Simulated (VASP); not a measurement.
A run of VASP 6.6.1 is set up as follows.

File INCAR:

```
  PREC = Accurate
  ENCUT = 500
  EDIFF = 1E-6
  ISMEAR = -1
  SIGMA = 0.1
  LREAL = F
  LASPH = T
  NELM = 120
  ALGO = Normal
  ISIF = 2
  LWAVE = F
  LCHARG = F
  NBANDS = 34
  GGA_COMPAT = F
```

KPOINTS

```
regular mesh
0
Gamma
  5 5 5
```

Contents of POSCAR:

```
Mo3Pt
1.0
    3.9001584249      0.0000000000      0.0000000000
    0.0000000000      3.9001584249      0.0000000000
    0.0000000000      0.0000000000      3.9001584249
Mo Pt
3 1
Direct
    0.0000000000      0.5000000000      0.5000000000
    0.5000000000      0.0000000000      0.5000000000
    0.5000000000      0.5000000000      0.0000000000
    0.0000000000      0.0000000000      0.0000000000
```

Potentials or basis: VASP PAW LDA potentials, release 64 (Mo_sv, Pt).

Launch:

```console
$ cat potpaw_LDA.64/Mo_sv/POTCAR potpaw_LDA.64/Pt/POTCAR > POTCAR
$ mpirun -np 1 vasp_std > vasp.out
```

(1) Predict the band gap on the k mesh.

(2) Estimate the pressure.

Results:

(1) zero (bands 26 and 27 overlap by 3.56 eV).

(2) 1.2 GPa.

Caveat: spin-orbit coupling is left out, which moves the levels of the heavy elements.

The LDA single point behind this (4 atoms in its input) took 13 s of wall time on one MPI rank of Intel Xeon 8481C. The host was shared with other jobs, which can slow a run.
